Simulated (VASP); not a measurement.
Runs of VASP 6.6.1 on Os. The structure is that of space group Pm-3m (No. 221), or close to it. The cells are those of the table. 

```csv
task,level,potentials or basis,spin,cell,cutoff (eV),gap on the mesh (eV),pressure (GPa)
electric field gradients,r2SCAN,"VASP PAW PBE potentials, release 64 (Os)",off,"a = 2.557 Å, 1 atom",520,none,-5.5
single point,PBE,"VASP PAW PBE potentials, release 64 (Os)","non-collinear, zero start, SOC","a = 2.557 Å, 1 atom",520,-,(b)
single point,LDA,"VASP PAW LDA potentials, release 64 (Os)",off,"a = 2.557 Å, 1 atom",520,none,-13.4
relaxation of cell and atoms,PBE,"VASP PAW PBE potentials, release 64 (Os)",off,"relaxed from a = 2.644 Å, 1 atom",600,none,0.0
electric field gradients,LDA,"VASP PAW LDA potentials, release 64 (Os)",off,"a = 2.591 Å, 1 atom",520,none,-22.3
single point,PBE,"VASP PAW PBE potentials, release 64 (Os)",off,"a = 2.557 Å, 1 atom",520,none,(a)
```

Alike in all rows: k mesh 15 × 15 × 15; smearing fermi-dirac 0.05 eV.

Q: Estimate the missing entries.

A: (a) -0.3; (b) 0.9.

Caveats: spin-orbit coupling is left out, which moves the levels of the heavy elements (some runs); the PAW data sets were made with another functional, which shifts forces and pressure a little (some runs).

A k mesh can miss the band edges, and rows without SOC leave out spin-orbit coupling on Os.

A gap of «none» marks levels without a gap at the run's occupations.

Timing: 6 timed runs behind this took 22 s to 2 min of wall time each (median 60 s), on one MPI rank of AMD EPYC 7R43 (Zen 3). Among them: LDA single point, 22 s; PBE single point, 22 s; PBE cell relaxation, 93 s; PBE single point with spin-orbit coupling, 1.8 min. Launch command of the longest: `mpirun -np 1 vasp_std > vasp.out`. The times give a sense of scale, and aren't a controlled comparison. The hosts were shared with other jobs.
